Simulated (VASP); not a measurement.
# In4Sb (P6/mmm) in VASP: a series of runs

Aim: see how the results for In4Sb move with the level of theory and the settings. Levels: PBEsol, PBE. Tasks: single point.

All numbers are computed with VASP 6.6.1; they aren't measurements. Logs are shortened: lines on timing, memory, paths and dates and some standing lists are left out, and cuts for length are marked.

## (1) The cell of the first run

It takes space group P6/mmm (No. 191, hexagonal). The conventional cell has a = 6.456 Å, b = 6.456 Å, c = 5.641 Å, α = 90.00°, β = 90.00°, γ = 120.00°. Within 4.3 Å of In (site symmetry mmm) lie 6 In at 3.23 Å and 4 Sb at 4.29 Å. Within 3.7 Å of In (site symmetry 6/mmm) lie 2 Sb at 2.82 Å and 6 In at 3.23 Å. Sb (site symmetry 6/mmm) has 2 In at 2.82 Å within 3.7 Å.

## (2) Single point, PBEsol

Input file INCAR:

```
ALGO     = Normal         # electronic algorithm
EDIFF    = 1E-6           # SCF threshold, eV
ENCUT    = 500            # plane-wave cutoff, eV
GGA      = PS             # functional
GGA_COMPAT= False        
ISIF     = 2              # what is computed and relaxed
ISMEAR   = -4             # smearing method
LASPH    = True           # aspherical terms in the spheres
LCHARG   = False          # write CHGCAR
LREAL    = False          # projectors in reciprocal space
LWAVE    = False          # write WAVECAR
NBANDS   = 36             # bands
NELM     = 120            # most SCF steps
PREC     = Accurate       # precision mode
SIGMA    = 0.1            # smearing width, eV
```

Input file KPOINTS:

```
k-points
0
Gamma
  6 6 8
```

Input file POSCAR:

```
In4Sb
1.0
    6.4559456507      0.0000000000      0.0000000000
   -3.2279728253      5.5910129390      0.0000000000
    0.0000000000      0.0000000000      5.6406128753
In Sb
4 1
Direct
    0.5000000000      0.0000000000      0.5000000000
    0.0000000000      0.5000000000      0.5000000000
    0.5000000000      0.5000000000      0.5000000000
    0.0000000000      0.0000000000      0.5000000000
    0.0000000000      0.0000000000      0.0000000000
```

Potentials or basis: VASP PAW PBE potentials, release 64 (In_d, Sb).

Command:

```
$ cat potpaw_PBE.64/In_d/POTCAR potpaw_PBE.64/Sb/POTCAR > POTCAR
$ mpirun -np 1 vasp_std > vasp.out
```

OUTCAR:

```text
EDIFF = 1E-6
   ENCUT = 500
   GGA = PS
   ISIF = 2
   ISMEAR = -4
   LASPH = True
   LREAL = False
   NELM = 120
   PREC = Accurate

 ion  position               nearest neighbor table
   1  0.500  0.000  0.500-   4 3.23   4 3.23   3 3.23   3 3.23   2 3.23   2 3.23
   2  0.000  0.500  0.500-   3 3.23   3 3.23   4 3.23   4 3.23   1 3.23   1 3.23
   3  0.500  0.500  0.500-   2 3.23   2 3.23   1 3.23   1 3.23   4 3.23   4 3.23
   4  0.000  0.000  0.500-   5 2.82   5 2.82   1 3.23   1 3.23   2 3.23   2 3.23   3 3.23   3 3.23

   5  0.000  0.000  0.000-   4 2.82   4 2.82

  LATTYP: Found a hexagonal cell.
 ALAT       =     6.4559456507
 C/A-ratio  =     0.8737082343

  Lattice vectors:

 A1 = (   6.4559456507,   0.0000000000,   0.0000000000)
 A2 = (  -3.2279728253,   5.5910129390,   0.0000000000)
 A3 = (   0.0000000000,   0.0000000000,   5.6406128753)

Analysis of symmetry for initial positions (statically):
=====================================================================
 Subroutine PRICEL returns:
 Original cell was already a primitive cell.

 Routine SETGRP: Setting up the symmetry group for a
 hexagonal supercell.

 Subroutine GETGRP returns: Found 24 space group operations
 (whereof 24 operations were pure point group operations)
 out of a pool of 24 trial point group operations.

The static configuration has the point symmetry D_6h.

Analysis of symmetry for dynamics (positions and initial velocities):
=====================================================================
 Subroutine PRICEL returns:
 Original cell was already a primitive cell.

 Routine SETGRP: Setting up the symmetry group for a
 hexagonal supercell.

 Subroutine GETGRP returns: Found 24 space group operations
 (whereof 24 operations were pure point group operations)
 out of a pool of 24 trial point group operations.

The dynamic configuration has the point symmetry D_6h.

 Subroutine INISYM returns: Found 24 space group operations
 (whereof 24 operations are pure point group operations),
 and found     1 'primitive' translations

----------------------------------------------------------------------------------------

                                     Primitive cell

  volume of cell :     203.5995

[... 95 lines left out ...]
   NELM   =    120;   NELMIN=  2; NELMDL= -5     # of ELM steps
   EDIFF  = 0.1E-05   stopping-criterion for ELM
   LREAL  =      F    real-space projection
   EDIFFG = 0.1E-04   stopping-criterion for IOM
   NSW    =      0    number of steps for IOM
   IBRION =     -1    ionic relax: 0-MD 1-quasi-New 2-CG
   NFREE  =      0    steps in history (QN), initial steepest desc. (CG)
   ISIF   =      2    stress and relaxation
   ISYM   =      2    0-nonsym 1-usesym 2-fastsym
   POTIM  = 0.5000    time-step for ionic-motion
   TEBEG  =    0.0;   TEEND  =   0.0 temperature during run
   PSTRESS=    0.0 pullay stress
   NELECT =      57.0000    total number of electrons
   NUPDOWN=      -1.0000    fix difference up-down
   EMIN   =  10.00;   EMAX   =-10.00  energy-range for DOS
   EFERMI =   0.00;   METHOD = LEGACY
   ISMEAR =    -4;   SIGMA  =   0.10  broadening in eV -4-tet -1-fermi 0-gaus
   EFERMI_NEDOS =   21; number of points for ismear=-14 and -15
   IALGO  =     38    algorithm
   IMIX   =      4    mixing-type and parameters
     AMIX     =   0.40;   BMIX     =  1.00
     AMIX_MAG =   1.60;   BMIX_MAG =  1.00
  volume/ion in A,a.u.               =      40.72       274.79
  Fermi-wavevector in a.u.,A,eV,Ry     =   1.070962  2.023826 15.605345  1.146960
  Thomas-Fermi vector in A             =   2.206688
   LORBIT       =      0    0 simple, 1 ext, 2 COOP (PROOUT), +10 PAW based schemes
   GGA     = PS    functional components
   LHFCALC =     F    Hartree Fock is set to
   AEXX    =    0.0000 exact exchange contribution
   IVDW    =     0    specifies the selected vdW correction
   LEPSILON=     F    determine dielectric tensor
   LRPA    =     F    only Hartree local field effects (RPA)
 non-spin polarized calculation
 Fermi weights with tetrahedron method witout Bloechl corrections
  energy-cutoff  :      500.00
  volume of cell :      203.60
 maximum number of plane-waves:      5204
 NGX is ok and might be reduce to    48

 number of electron      57.0000008 magnetization

 Free energy of the ion-electron system (eV)
  ---------------------------------------------------
  ext. energy  EPLUGINS =         0.00000000
  ---------------------------------------------------
  free energy    TOTEN  =       -14.08090336 eV

  energy without entropy =      -14.08090336  energy(sigma->0) =      -14.08090336

 E-fermi :   3.4772     XC(G=0):  -8.1147

 val. band max:        3.8044997319   @ k =   0.5000  -0.0000   0.5000
 cond. band min:       3.2745229881   @ k =   0.3333  -0.0000   0.5000
 fundamental gap:     -0.5299767438
 Fermi energy:         3.4771536368

 k-point     1 :       0.0000    0.0000    0.0000
  band No.  band energies     occupation
      1     -11.4226      2.00000
      2     -11.4201      2.00000
      3     -11.4201      2.00000
      4     -11.3843      2.00000
      5     -11.2608      2.00000
      6     -11.2486      2.00000
[... 925 lines left out ...]
     35       6.9172      0.00000
     36       6.9361      0.00000

 [... further k-points ...]

------------------------ aborting loop because EDIFF is reached ----------------------------------------

  FORCE on cell =-STRESS in cart. coord.  units (eV):
  Direction    XX          YY          ZZ          XY          YZ          ZX
  --------------------------------------------------------------------------------------
  -------------------------------------------------------------------------------------
  Total       -1.9931879     -1.9931879     -1.5936306     -0.0000000     -0.0000000      0.0000000
  in kB      -15.6849146    -15.6849146    -12.5406942     -0.0000000     -0.0000000      0.0000000
  external PRESSURE =     -14.6368411 kB  Pullay stress =       0.0000000 kB

 VOLUME and BASIS-vectors are now :
 -----------------------------------------------------------------------------
  energy-cutoff  :      500.00
  volume of cell :      203.60
      direct lattice vectors                 reciprocal lattice vectors
     6.455945651  0.000000000  0.000000000     0.154895976  0.089429233  0.000000000
    -3.227972825  5.591012939  0.000000000     0.000000000  0.178858466  0.000000000
     0.000000000  0.000000000  5.640612875     0.000000000  0.000000000  0.177285700

 POSITION                                       TOTAL-FORCE (eV/Angst)
 -----------------------------------------------------------------------------------
      3.22797      0.00000      2.82031         0.000000      0.000000      0.000000
     -1.61399      2.79551      2.82031         0.000000      0.000000      0.000000
      1.61399      2.79551      2.82031        -0.000000      0.000000      0.000000
      0.00000      0.00000      2.82031         0.000000      0.000000      0.000000
      0.00000      0.00000      0.00000         0.000000      0.000000      0.000000
 -----------------------------------------------------------------------------------
    total drift:                                0.000000     -0.000000     -0.000000

  FREE ENERGIE OF THE ION-ELECTRON SYSTEM (eV)
  ---------------------------------------------------
  free  energy   TOTEN  =       -14.0809033570 eV

  energy  without entropy=      -14.0809033570  energy(sigma->0) =      -14.08090336
```

stdout:

```text
POSCAR found type information on POSCAR InSb
 POSCAR found :  2 types and       5 ions
 scaLAPACK will be used
 -----------------------------------------------------------------------------
[... 23 lines left out ...]
|     Tetrahedron method does not include variations of the Fermi             |
|     occupations, so forces and stress will be inaccurate. We suggest        |
|     using a different smearing scheme ISMEAR = 1 or 2 for metals in         |
|     relaxations.                                                            |
|                                                                             |
 -----------------------------------------------------------------------------
```

Wall time 7.4 min (1 thread of Oxide Virtual Turin-like, shared host); peak memory 0.39 GiB.

What came out:

* Free energy: -14.0809 eV
* Pressure: -1.5 GPa
* Band gap on the k mesh: zero (an odd number of electrons rules out a gap without spin polarisation)

Stress tensor (GPa, compression positive):
```
-1.57  0.00  0.00
 0.00 -1.57  0.00
 0.00  0.00 -1.25
```

Levels at points of the mesh, in eV from the Fermi level:
| k point | band 26 | band 27 | band 28 | band 29 | band 30 | band 31 | band 32 | band 33 |
| --- | --- | --- | --- | --- | --- | --- | --- | --- |
| (0.00, 0.00, 0.00) | -2.80 | -2.80 | -2.40 | -2.14 | 0.72 | 0.72 | 0.78 | 3.19 |
| (0.50, 0.00, 0.00) | -2.98 | -0.59 | -0.46 | 0.50 | 0.84 | 1.57 | 1.92 | 2.04 |
| (0.00, 0.00, 0.50) | -2.23 | -2.23 | -2.06 | -0.77 | -0.61 | -0.61 | 2.08 | 2.08 |
| (0.50, 0.00, 0.50) | -1.81 | -0.90 | 0.33 | 0.57 | 0.84 | 1.97 | 2.05 | 2.21 |

Caveat: the PAW data sets were made with another functional, which shifts forces and pressure a little; spin-orbit coupling is left out, which moves the levels of the heavy elements; tetrahedron occupations give inexact forces and stress in metals.

## (3) Single point, PBE

Input file INCAR:

```
SYSTEM = In4Sb
PREC = Accurate
ENCUT = 500
EDIFF = 1E-6
ISMEAR = 0
SIGMA = 0.2
LREAL = .False.
LASPH = .True.
NELM = 120
ALGO = Normal
ISIF = 2
LWAVE = .False.
LCHARG = .True.
GGA = PE
LELF = .True.
LVHAR = .True.
NBANDS = 68
GGA_COMPAT = .False.
```

Input file KPOINTS:

```
regular mesh
0
Gamma
  6 6 2
  0 0 0
```

Input file POSCAR:

```
In4Sb
1.0
    6.4559456507      0.0000000000      0.0000000000
   -3.2279728253      5.5910129390      0.0000000000
    0.0000000000      0.0000000000     11.2812257506
In Sb
8 2
Direct
    0.5000000000      1.0000000000      0.2500000000
    0.5000000000      1.0000000000      0.7500000000
    1.0000000000      0.5000000000      0.2500000000
    1.0000000000      0.5000000000      0.7500000000
    0.5000000000      0.5000000000      0.2500000000
    0.5000000000      0.5000000000      0.7500000000
    0.0000000000      0.0000000000      0.2500000000
    0.0000000000      0.0000000000      0.7500000000
    1.0000000000      0.0000000000      0.0000000000
    1.0000000000      0.0000000000      0.5000000000
```

Potentials or basis: VASP PAW PBE potentials, release 64 (In_d, Sb).

Command:

```
$ cat potpaw_PBE.64/In_d/POTCAR potpaw_PBE.64/Sb/POTCAR > POTCAR
$ mpirun -np 1 vasp_std > vasp.out
```

OUTCAR:

```text
SYSTEM = In4Sb
   PREC = Accurate
   ENCUT = 500
   EDIFF = 1E-6
   ISMEAR = 0
   LREAL = .False.
   LASPH = .True.
   NELM = 120
   ISIF = 2
   GGA = PE

 ion  position               nearest neighbor table
   1  0.500  0.000  0.250-   7 3.23   7 3.23   5 3.23   5 3.23   3 3.23   3 3.23
   2  0.500  0.000  0.750-   8 3.23   8 3.23   6 3.23   6 3.23   4 3.23   4 3.23
   3  0.000  0.500  0.250-   5 3.23   5 3.23   7 3.23   7 3.23   1 3.23   1 3.23
   4  0.000  0.500  0.750-   6 3.23   6 3.23   8 3.23   8 3.23   2 3.23   2 3.23
   5  0.500  0.500  0.250-   3 3.23   3 3.23   1 3.23   1 3.23   7 3.23   7 3.23
   6  0.500  0.500  0.750-   4 3.23   4 3.23   2 3.23   2 3.23   8 3.23   8 3.23
   7  0.000  0.000  0.250-   9 2.82  10 2.82   1 3.23   1 3.23   3 3.23   3 3.23   5 3.23   5 3.23

   8  0.000  0.000  0.750-   9 2.82  10 2.82   2 3.23   2 3.23   4 3.23   4 3.23   6 3.23   6 3.23

   9  0.000  0.000  0.000-   7 2.82   8 2.82
  10  0.000  0.000  0.500-   7 2.82   8 2.82

  LATTYP: Found a hexagonal cell.
 ALAT       =     6.4559456507
 C/A-ratio  =     1.7474164686

  Lattice vectors:

 A1 = (   6.4559456507,   0.0000000000,   0.0000000000)
 A2 = (  -3.2279728253,   5.5910129390,   0.0000000000)
 A3 = (   0.0000000000,   0.0000000000,  11.2812257506)

Analysis of symmetry for initial positions (statically):
=====================================================================
 Subroutine PRICEL returns following result:

  LATTYP: Found a hexagonal cell.
 ALAT       =     6.4559456507
 C/A-ratio  =     0.8737082343

  Lattice vectors:

 A1 = (   6.4559456507,   0.0000000000,   0.0000000000)
 A2 = (  -3.2279728253,   5.5910129390,   0.0000000000)
 A3 = (   0.0000000000,   0.0000000000,   5.6406128753)

   2 primitive cells build up your supercell.

 Routine SETGRP: Setting up the symmetry group for a
 hexagonal supercell.

 Subroutine GETGRP returns: Found 24 space group operations
[... 148 lines left out ...]
   GGA     = PE    functional components
   LHFCALC =     F    Hartree Fock is set to
   AEXX    =    0.0000 exact exchange contribution
   IVDW    =     0    specifies the selected vdW correction
   LEPSILON=     F    determine dielectric tensor
   LRPA    =     F    only Hartree local field effects (RPA)
 non-spin polarized calculation
 Gauss-broadening in eV      SIGMA  =   0.20
  energy-cutoff  :      500.00
  volume of cell :      407.20
 maximum number of plane-waves:     10376
 NGX is ok and might be reduce to    48

 number of electron     114.0000016 magnetization

 Free energy of the ion-electron system (eV)
  ---------------------------------------------------
  ext. energy  EPLUGINS =         0.00000000
  ---------------------------------------------------
  free energy    TOTEN  =       -25.01462109 eV

  energy without entropy =      -24.90816626  energy(sigma->0) =      -24.96139367

 E-fermi :   3.5501     XC(G=0):  -7.9507

 val. band max:        3.5362831805   @ k =   0.3333   0.1667   0.5000
 cond. band min:       3.6366265119   @ k =   0.1667   0.0000   0.0000
 fundamental gap:      0.1003433314
 Fermi energy:         3.5501069315

 k-point     1 :       0.0000    0.0000    0.0000
  band No.  band energies     occupation
      1     -11.3673      2.00000
      2     -11.3664      2.00000
      3     -11.3648      2.00000
      4     -11.3648      2.00000
      5     -11.3647      2.00000
      6     -11.3647      2.00000
[... 983 lines left out ...]
     67       7.3923      0.00000
     68       7.3934      0.00000

------------------------ aborting loop because EDIFF is reached ----------------------------------------

  FORCE on cell =-STRESS in cart. coord.  units (eV):
  Direction    XX          YY          ZZ          XY          YZ          ZX
  --------------------------------------------------------------------------------------
  -------------------------------------------------------------------------------------
  Total       -0.4206650     -0.4206650      1.5504925     -0.0000000     -0.0000000     -0.0000000
  in kB       -1.6551612     -1.6551612      6.1006148     -0.0000000     -0.0000000     -0.0000000
  external PRESSURE =       0.9300975 kB  Pullay stress =       0.0000000 kB

 VOLUME and BASIS-vectors are now :
 -----------------------------------------------------------------------------
  energy-cutoff  :      500.00
  volume of cell :      407.20
      direct lattice vectors                 reciprocal lattice vectors
     6.455945651  0.000000000  0.000000000     0.154895976  0.089429233  0.000000000
    -3.227972825  5.591012939  0.000000000     0.000000000  0.178858466  0.000000000
     0.000000000  0.000000000 11.281225751     0.000000000  0.000000000  0.088642850

 POSITION                                       TOTAL-FORCE (eV/Angst)
 -----------------------------------------------------------------------------------
      3.22797      0.00000      2.82031        -0.000000      0.000000      0.000000
      3.22797      0.00000      8.46092         0.000000      0.000000      0.000000
     -1.61399      2.79551      2.82031         0.000000      0.000000      0.000000
     -1.61399      2.79551      8.46092        -0.000000      0.000000     -0.000000
      1.61399      2.79551      2.82031        -0.000000     -0.000000      0.000000
      1.61399      2.79551      8.46092        -0.000000     -0.000000      0.000000
      0.00000      0.00000      2.82031        -0.000000     -0.000000      0.000000
      0.00000      0.00000      8.46092        -0.000000     -0.000000      0.000000
      0.00000      0.00000      0.00000        -0.000000      0.000000      0.000000
      0.00000      0.00000      5.64061        -0.000000      0.000000      0.000000
 -----------------------------------------------------------------------------------
    total drift:                               -0.000000      0.000000     -0.000000

  FREE ENERGIE OF THE ION-ELECTRON SYSTEM (eV)
  ---------------------------------------------------
  free  energy   TOTEN  =       -25.0146210851 eV

  energy  without entropy=      -24.9081662644  energy(sigma->0) =      -24.96139367
```

OSZICAR:

```text
N       E                     dE             d eps       ncg     rms          rms(c)
DAV:   1     0.113045928387E+04    0.11305E+04   -0.50121E+04  1904   0.179E+03
DAV:   2     0.117513704983E+03   -0.10129E+04   -0.99534E+03  1904   0.482E+02
DAV:   3    -0.165226910057E+02   -0.13404E+03   -0.12866E+03  2116   0.198E+02
DAV:   4    -0.251973406742E+02   -0.86746E+01   -0.84861E+01  2184   0.536E+01
DAV:   5    -0.255972846078E+02   -0.39994E+00   -0.39925E+00  2472   0.993E+00    0.684E+00
DAV:   6    -0.250839491550E+02    0.51334E+00   -0.86446E-01  2360   0.747E+00    0.374E+00
DAV:   7    -0.250174346924E+02    0.66514E-01   -0.46544E-01  2048   0.432E+00    0.139E+00
DAV:   8    -0.250115105385E+02    0.59242E-02   -0.60060E-02  2560   0.165E+00    0.633E-01
DAV:   9    -0.250131244204E+02   -0.16139E-02   -0.13634E-02  2204   0.126E+00    0.238E-01
DAV:  10    -0.250142189603E+02   -0.10945E-02   -0.42489E-03  2084   0.542E-01    0.937E-02
DAV:  11    -0.250144558573E+02   -0.23690E-03   -0.75710E-04  2680   0.181E-01    0.875E-02
DAV:  12    -0.250145921520E+02   -0.13629E-03   -0.28215E-04  2008   0.103E-01    0.197E-02
DAV:  13    -0.250145956747E+02   -0.35227E-05   -0.30257E-05  2356   0.440E-02    0.216E-02
DAV:  14    -0.250146186369E+02   -0.22962E-04   -0.36371E-05  1416   0.161E-02    0.270E-03
DAV:  15    -0.250146205913E+02   -0.19544E-05   -0.37100E-06  1456   0.217E-02    0.316E-03
DAV:  16    -0.250146210851E+02   -0.49373E-06   -0.55905E-07  1312   0.619E-03
   1 F= -.25014621E+02 E0= -.24961394E+02  d E =-.106455E+00
```

Run time: 12 min. Hardware: 1 thread of Oxide Virtual Turin-like, shared host; peak memory 0.57 GiB.

Results:

```yaml
Free_energy: -25.0146 eV
Pressure: 0.1 GPa
Band_gap_on_the_k_mesh: zero (bands 57 and 58 overlap by 1.88 eV)
```

Levels at points of the mesh, in eV from the Fermi level:
| k point | band 55 | band 56 | band 57 | band 58 | band 59 | band 60 |
| --- | --- | --- | --- | --- | --- | --- |
| (0.00, 0.00, 0.00) | -2.14 | -2.07 | -2.00 | -0.66 | -0.53 | -0.53 |
| (0.50, 0.00, 0.00) | -0.38 | 0.41 | 0.58 | 0.67 | 0.93 | 0.94 |
| (0.00, 0.00, 0.50) | -2.03 | -2.03 | -0.62 | -0.62 | 0.14 | 0.14 |
| (0.50, 0.00, 0.50) | -0.55 | -0.55 | 1.10 | 1.10 | 1.11 | 1.11 |

Caveat: spin-orbit coupling is left out, which moves the levels of the heavy elements.

The gap in the log of VASP goes by the Fermi energy; the results here count the filled bands.